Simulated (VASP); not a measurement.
# BeSi4As2 (R-3m) in VASP: single point with PBE

Aim: the single point of BeSi4As2 with PBE.

Everything below comes from runs of VASP 6.6.1. Logs are shortened: lines on timing, memory, paths and dates and some standing lists are left out, and cuts for length are marked.

## Step 1: The cell of the first run

Symmetry: R-3m, No. 166, trigonal system. The conventional cell has a = 4.615 Å, b = 4.615 Å, c = 20.961 Å, α = 90.00°, β = 90.00°, γ = 120.00°. Within 2.2 Å of Be (site symmetry -3m) lie 2 As at 1.67 Å. Si (site symmetry 3m) has 6 As at 2.78 to 3.70 Å and 3 Be at 2.81 Å and 7 Si at 3.17 to 3.52 Å within 3.8 Å. Within 3.8 Å of Si (site symmetry 3m) lie 4 As at 2.69 to 2.83 Å and 7 Si at 3.17 to 3.52 Å and 3 Be at 3.74 Å. As (site symmetry 3m) has 1 Be at 1.67 Å within 2.2 Å.

## Step 2: Single point, PBE

INCAR

```
PREC = Accurate ; ENCUT = 600
EDIFF = 1E-6 ; ISMEAR = -1
SIGMA = 0.1 ; LREAL = False
LASPH = True ; NELM = 120
ALGO = Normal ; ISIF = 2
LWAVE = False ; LCHARG = False
GGA = PE ; NBANDS = 23
GGA_COMPAT = False
```

KPOINTS

```
regular mesh
0
Gamma
  8 8 8
```

POSCAR

```
BeSi4As2
1.0
    2.3076310000      3.9969330000      0.0000000000
   -2.3076310000      3.9969330000      0.0000000000
    0.0000000000     -2.6646190000      6.9870350000
Be Si As
1 4 2
Direct
    0.0000000000      0.0000000000      0.0000000000
    0.3761500000      0.3761500000      0.1284500000
    0.6238500000      0.6238500000      0.8715500000
    0.2083300000      0.2083300000      0.6249900000
    0.7916700000      0.7916700000      0.3750100000
    0.0798500000      0.0798500000      0.2395500000
    0.9201500000      0.9201500000      0.7604500000
```

Potentials or basis: VASP PAW PBE potentials, release 64 (Be, Si, As).

On the command line:

```bash
$ cat potpaw_PBE.64/Be/POTCAR potpaw_PBE.64/Si/POTCAR potpaw_PBE.64/As/POTCAR > POTCAR
$ mpirun -np 1 vasp_std > vasp.out
```

OUTCAR:

```text
PREC = Accurate
   ENCUT = 600
   EDIFF = 1E-6
   ISMEAR = -1
   LREAL = False
   LASPH = True
   NELM = 120
   ISIF = 2
   GGA = PE

 ion  position               nearest neighbor table
   1  0.000  0.000  0.000-   6 1.67   7 1.67
   2  0.376  0.376  0.128-   6 2.78   6 2.78   6 2.78
   3  0.624  0.624  0.872-   7 2.78   7 2.78   7 2.78
   4  0.208  0.208  0.625-   6 2.69   7 2.83   7 2.83   7 2.83
   5  0.792  0.792  0.375-   7 2.69   6 2.83   6 2.83   6 2.83
   6  0.080  0.080  0.240-   1 1.67   4 2.69   2 2.78   2 2.78   2 2.78   5 2.83   5 2.83   5 2.83

   7  0.920  0.920  0.760-   1 1.67   5 2.69   3 2.78   3 2.78   3 2.78   4 2.83   4 2.83   4 2.83

  LATTYP: Found a trigonal (rhomboedric) cell.
 ALAT       =     7.4778927191
 COS(alpha) =     0.8095397877

  Lattice vectors:

 A1 = (   2.3076310000,   1.3323140000,   6.9870350000)
 A2 = (  -2.3076310000,   1.3323140000,   6.9870350000)
 A3 = (   0.0000000000,  -2.6646190000,   6.9870350000)

Analysis of symmetry for initial positions (statically):
=====================================================================
 Subroutine PRICEL returns:
 Original cell was already a primitive cell.

 Routine SETGRP: Setting up the symmetry group for a
 trigonal (rhombohedral) supercell.

 Subroutine GETGRP returns: Found 12 space group operations
 (whereof 12 operations were pure point group operations)
 out of a pool of 12 trial point group operations.

The static configuration has the point symmetry D_3d.

Analysis of symmetry for dynamics (positions and initial velocities):
=====================================================================
 Subroutine PRICEL returns:
 Original cell was already a primitive cell.

 Routine SETGRP: Setting up the symmetry group for a
 trigonal (rhombohedral) supercell.

 Subroutine GETGRP returns: Found 12 space group operations
 (whereof 12 operations were pure point group operations)
 out of a pool of 12 trial point group operations.

The dynamic configuration has the point symmetry D_3d.

 Subroutine INISYM returns: Found 12 space group operations
 (whereof 12 operations are pure point group operations),
 and found     1 'primitive' translations

----------------------------------------------------------------------------------------

                                     Primitive cell

  volume of cell :     128.8891

  direct lattice vectors                    reciprocal lattice vectors
     2.307631000  3.996933000  0.000000000     0.216672423  0.125095917  0.047707355
    -2.307631000  3.996933000  0.000000000    -0.216672423  0.125095917  0.047707355
     0.000000000 -2.664619000  6.987035000     0.000000000  0.000000000  0.143122226

  length of vectors
     4.615261015  4.615261015  7.477890913     0.254699664  0.254699664  0.143122226

  position of ions in fractional coordinates (direct lattice)
     0.000000000  0.000000000  0.000000000
     0.376150000  0.376150000  0.128450000
     0.623850000  0.623850000  0.871550000
     0.208330000  0.208330000  0.624990000
     0.791670000  0.791670000  0.375010000
     0.079850000  0.079850000  0.239550000
     0.920150000  0.920150000  0.760450000

  ion indices of the primitive-cell ions
   primitive index   ion index
                 1           1
                 2           2
                 3           3
                 4           4
                 5           5
                 6           6
                 7           7

----------------------------------------------------------------------------------------

 KPOINTS: regular mesh

Automatic generation of k-mesh.
 Grid dimensions read from file:
 generate k-points for:    8    8    8

 Generating k-lattice:

  Cartesian coordinates                     Fractional coordinates (reciprocal lattice)
     0.027084053  0.015636990  0.005963419     0.125000000 -0.000000000  0.000000000
    -0.027084053  0.015636990  0.005963419    -0.000000000  0.125000000  0.000000000
     0.000000000  0.000000000  0.017890278     0.000000000  0.000000000  0.125000000

  Length of vectors
     0.031837458  0.031837458  0.017890278

  Shift w.r.t. Gamma in fractional coordinates (k-lattice)
     0.000000000  0.000000000  0.000000000

 Subroutine IBZKPT returns following result:
 ===========================================

 Found     65 irreducible k-points:

 Following reciprocal coordinates:
            Coordinates               Weight
  0.000000  0.000000  0.000000      1.000000
  0.125000  0.000000 -0.000000      6.000000
  0.250000  0.000000 -0.000000      6.000000
  0.375000 -0.000000 -0.000000      6.000000
  0.500000  0.000000 -0.000000      3.000000
  0.125000  0.125000 -0.000000      6.000000
[... 16 lines left out ...]
  0.125000  0.000000  0.125000      6.000000
  0.250000  0.000000  0.125000      6.000000
 [... further k-points ...]
   k-points           NKPTS =     65   k-points in BZ     NKDIM =     65   number of bands    NBANDS=     23
   number of dos      NEDOS =    301   number of ions     NIONS =      7
   total plane-waves  NPLWV =  96000
   dimension x,y,z NGX =    40 NGY =   40 NGZ =   60
   dimension x,y,z NGXF=    80 NGYF=   80 NGZF=  120
   ions per type =               1   4   2
   NGX,Y,Z   is equivalent  to a cutoff of  14.41, 14.41, 13.34 a.u.
   NGXF,Y,Z  is equivalent  to a cutoff of  28.82, 28.82, 26.68 a.u.
 SYSTEM =  unknown system
   PREC   = accura    normal or accurate (medium, high low for compatibility)
   ISTART =      0    job   : 0-new  1-cont  2-samecut
   ICHARG =      2    charge: 1-file 2-atom 10-const
   ISPIN  =      1    spin polarized calculation?
   LNONCOLLINEAR =      F non collinear calculations
   LSORBIT =      F    spin-orbit coupling
   LASPH  =      T    aspherical Exc in radial PAW
   ENCUT  =  600.0 eV  44.10 Ry    6.64 a.u.   9.22  9.22 14.94*2*pi/ulx,y,z
   NELM   =    120;   NELMIN=  2; NELMDL= -5     # of ELM steps
   EDIFF  = 0.1E-05   stopping-criterion for ELM
   LREAL  =      F    real-space projection
   EDIFFG = 0.1E-04   stopping-criterion for IOM
   NSW    =      0    number of steps for IOM
   IBRION =     -1    ionic relax: 0-MD 1-quasi-New 2-CG
   NFREE  =      0    steps in history (QN), initial steepest desc. (CG)
   ISIF   =      2    stress and relaxation
   ISYM   =      2    0-nonsym 1-usesym 2-fastsym
   POTIM  = 0.5000    time-step for ionic-motion
   TEBEG  =    0.0;   TEEND  =   0.0 temperature during run
   PSTRESS=    0.0 pullay stress
   NELECT =      28.0000    total number of electrons
   NUPDOWN=      -1.0000    fix difference up-down
   EMIN   =  10.00;   EMAX   =-10.00  energy-range for DOS
   EFERMI =   0.00;   METHOD = LEGACY
   ISMEAR =    -1;   SIGMA  =   0.10  broadening in eV -4-tet -1-fermi 0-gaus
   EFERMI_NEDOS =   21; number of points for ismear=-14 and -15
   IALGO  =     38    algorithm
   IMIX   =      4    mixing-type and parameters
     AMIX     =   0.40;   BMIX     =  1.00
     AMIX_MAG =   1.60;   BMIX_MAG =  1.00
  volume/ion in A,a.u.               =      18.41       124.26
  Fermi-wavevector in a.u.,A,eV,Ry     =   0.984137  1.859749 13.177585  0.968525
  Thomas-Fermi vector in A             =   2.115347
   LORBIT       =      0    0 simple, 1 ext, 2 COOP (PROOUT), +10 PAW based schemes
   GGA     = PE    functional components
   LHFCALC =     F    Hartree Fock is set to
   AEXX    =    0.0000 exact exchange contribution
   IVDW    =     0    specifies the selected vdW correction
   LEPSILON=     F    determine dielectric tensor
   LRPA    =     F    only Hartree local field effects (RPA)
 non-spin polarized calculation
  energy-cutoff  :      600.00
  volume of cell :      128.89
 maximum number of plane-waves:      4330
 NGX is ok and might be reduce to    40

 number of electron      28.0000000 magnetization

 Free energy of the ion-electron system (eV)
  ---------------------------------------------------
  ext. energy  EPLUGINS =         0.00000000
  ---------------------------------------------------
  free energy    TOTEN  =       -25.32454397 eV

  energy without entropy =      -25.20329151  energy(sigma->0) =      -25.26391774

 E-fermi :   6.2050     XC(G=0):  -9.9319

 val. band max:        6.2019267927   @ k =   0.1250   0.0000   0.3750
 cond. band min:       6.2107792854   @ k =   0.1250   0.0000   0.1250
 fundamental gap:      0.0088524927
 Fermi energy:         6.2049890305

 k-point     1 :       0.0000    0.0000    0.0000
  band No.  band energies     occupation
      1      -7.5594      2.00000
      2      -6.4450      2.00000
      3      -2.7071      2.00000
      4       0.0546      2.00000
      5       0.4831      2.00000
      6       1.9002      2.00000
[... 15 lines left out ...]
     22       8.8803      0.00000
     23       8.8803      0.00000

 k-point     2 :       0.1250    0.0000   -0.0000
  band No.  band energies     occupation
      1      -7.4534      2.00000
      2      -6.3822      2.00000
      3      -2.5927      2.00000
      4      -0.6591      2.00000
      5      -0.0378      2.00000
      6       1.5803      2.00000
[... 15 lines left out ...]
     22       9.3261      0.00000
     23       9.8375      0.00000

 k-point     3 :       0.2500    0.0000   -0.0000
  band No.  band energies     occupation
      1      -7.1570      2.00000
      2      -6.2177      2.00000
      3      -2.3300      2.00000
      4      -1.8405      2.00000
      5      -0.7846      2.00000
      6       0.7359      2.00000
[... 15 lines left out ...]
     22       9.4761      0.00000
     23       9.5647      0.00000

 k-point     4 :       0.3750   -0.0000   -0.0000
  band No.  band energies     occupation
      1      -6.7635      2.00000
      2      -6.0374      2.00000
      3      -2.8533      2.00000
      4      -2.2676      2.00000
      5      -0.9010      2.00000
      6       0.1698      2.00000
[... 15 lines left out ...]
     22      10.0600      0.00000
     23      10.3967      0.00000

 k-point     5 :       0.5000    0.0000   -0.0000
  band No.  band energies     occupation
      1      -6.5415      2.00000
      2      -5.9675      2.00000
      3      -3.2635      2.00000
      4      -2.3974      2.00000
      5      -0.3961      2.00000
      6      -0.2793      2.00000
[... 15 lines left out ...]
     22      10.1537      0.00000
     23      10.5530      0.00000

 k-point     6 :       0.1250    0.1250   -0.0000
  band No.  band energies     occupation
      1      -7.4432      2.00000
      2      -6.4030      2.00000
      3      -2.5548      2.00000
      4      -0.6623      2.00000
      5      -0.0566      2.00000
      6       1.5316      2.00000
[... 15 lines left out ...]
     22       9.5728      0.00000
     23       9.8489      0.00000

 k-point     7 :       0.2500    0.1250   -0.0000
  band No.  band energies     occupation
      1      -7.2318      2.00000
      2      -6.3052      2.00000
      3      -2.3297      2.00000
      4      -1.4764      2.00000
      5      -0.6233      2.00000
      6       0.3368      2.00000
[... 353 lines left out ...]
     22      10.7562      0.00000
     23      11.3182      0.00000

 k-point    21 :       0.5000    0.5000   -0.0000
  band No.  band energies     occupation
      1      -6.3596      2.00000
      2      -6.1972      2.00000
      3      -3.2568      2.00000
      4      -2.1350      2.00000
      5      -0.9340      2.00000
      6      -0.5156      2.00000
[... 15 lines left out ...]
     22      10.3470      0.00000
     23      10.8630      0.00000

 k-point    22 :       0.0000    0.0000    0.1250
  band No.  band energies     occupation
      1      -7.5290      2.00000
      2      -6.5076      2.00000
      3      -2.5992      2.00000
      4      -0.0395      2.00000
      5       0.5389      2.00000
      6       1.8488      2.00000
[... 15 lines left out ...]
     22       9.4279      0.00000
     23       9.4279      0.00000

 k-point    23 :       0.1250    0.0000    0.1250
  band No.  band energies     occupation
      1      -7.4042      2.00000
      2      -6.4781      2.00000
      3      -2.4381      2.00000
      4      -0.7750      2.00000
      5       0.1364      2.00000
      6       1.3945      2.00000
[... 15 lines left out ...]
     22       8.9831      0.00000
     23       9.7451      0.00000

 k-point    24 :       0.2500    0.0000    0.1250
  band No.  band energies     occupation
      1      -7.0952      2.00000
      2      -6.3241      2.00000
      3      -2.2829      2.00000
      4      -1.8736      2.00000
      5      -0.4206      2.00000
      6       0.6695      2.00000
[... 15 lines left out ...]
     22       9.3181      0.00000
     23       9.8153      0.00000

 [... further k-points ...]

------------------------ aborting loop because EDIFF is reached ----------------------------------------

  FORCE on cell =-STRESS in cart. coord.  units (eV):
  Direction    XX          YY          ZZ          XY          YZ          ZX
  --------------------------------------------------------------------------------------
  -------------------------------------------------------------------------------------
  Total       -2.5722794     -2.5722779     31.0729289      0.0000000      0.0000133      0.0000000
  in kB      -31.9751489    -31.9751307    386.2572341      0.0000000      0.0001658      0.0000000
  external PRESSURE =     107.4356515 kB  Pullay stress =       0.0000000 kB

 VOLUME and BASIS-vectors are now :
 -----------------------------------------------------------------------------
  energy-cutoff  :      600.00
  volume of cell :      128.89
      direct lattice vectors                 reciprocal lattice vectors
     2.307631000  3.996933000  0.000000000     0.216672423  0.125095917  0.047707355
    -2.307631000  3.996933000  0.000000000    -0.216672423  0.125095917  0.047707355
     0.000000000 -2.664619000  6.987035000     0.000000000  0.000000000  0.143122226

 POSITION                                       TOTAL-FORCE (eV/Angst)
 -----------------------------------------------------------------------------------
      0.00000      0.00000      0.00000         0.000000      0.000000      0.000000
      0.00000      2.66462      0.89748         0.000000     -0.000000     -0.448074
      0.00000      2.66462      6.08955         0.000000      0.000000      0.448074
      0.00000      0.00000      4.36683         0.000000      0.000000      0.296925
      0.00000      5.32925      2.62021         0.000000     -0.000000     -0.296925
      0.00000      0.00000      1.67374         0.000000      0.000005     11.762882
      0.00000      5.32925      5.31329         0.000000     -0.000005    -11.762882
 -----------------------------------------------------------------------------------
    total drift:                                0.000000     -0.000000     -0.000000

  FREE ENERGIE OF THE ION-ELECTRON SYSTEM (eV)
  ---------------------------------------------------
  free  energy   TOTEN  =       -25.3245439724 eV

  energy  without entropy=      -25.2032915062  energy(sigma->0) =      -25.26391774
```

Run time: 4.4 min. Hardware: 1 thread of Intel Xeon 8481C, shared host; peak memory 0.43 GiB.

What came out:

* Free energy: -25.3245 eV
* Pressure: 10.7 GPa
* Largest force: 11.763 eV/Å
* Band gap on the k mesh: zero (bands 14 and 15 overlap by 2.24 eV)

Forces on the atoms (eV/Å):
```
Be    0.000   0.000   0.000
Si    0.000   0.000  -0.448
Si    0.000   0.000   0.448
Si    0.000   0.000   0.297
Si    0.000   0.000  -0.297
As    0.000   0.000  11.763
As    0.000   0.000 -11.763
```

Levels at points of the mesh, in eV from the Fermi level:
```
           k point  band 11  band 12  band 13  band 14  band 15  band 16  band 17  band 18
(0.00, 0.00, 0.00)    -3.43    -1.95    -1.95    -1.16    -0.48    -0.48    -0.39     1.39
(0.50, 0.00, 0.00)    -2.51    -0.32     0.36     0.84     0.98     1.02     2.03     2.35
(0.50, 0.50, 0.00)    -2.07    -2.06    -1.38    -0.35     0.71     2.02     2.80     2.96
(0.00, 0.00, 0.50)    -2.83    -1.83    -1.60    -1.60    -1.39    -1.39     0.52     0.82
```

Caveat: the stress differs along the axes, from -3 to 39 GPa; forces of over 1 eV/Å act on the atoms, so gaps and moduli don't describe the material at rest.
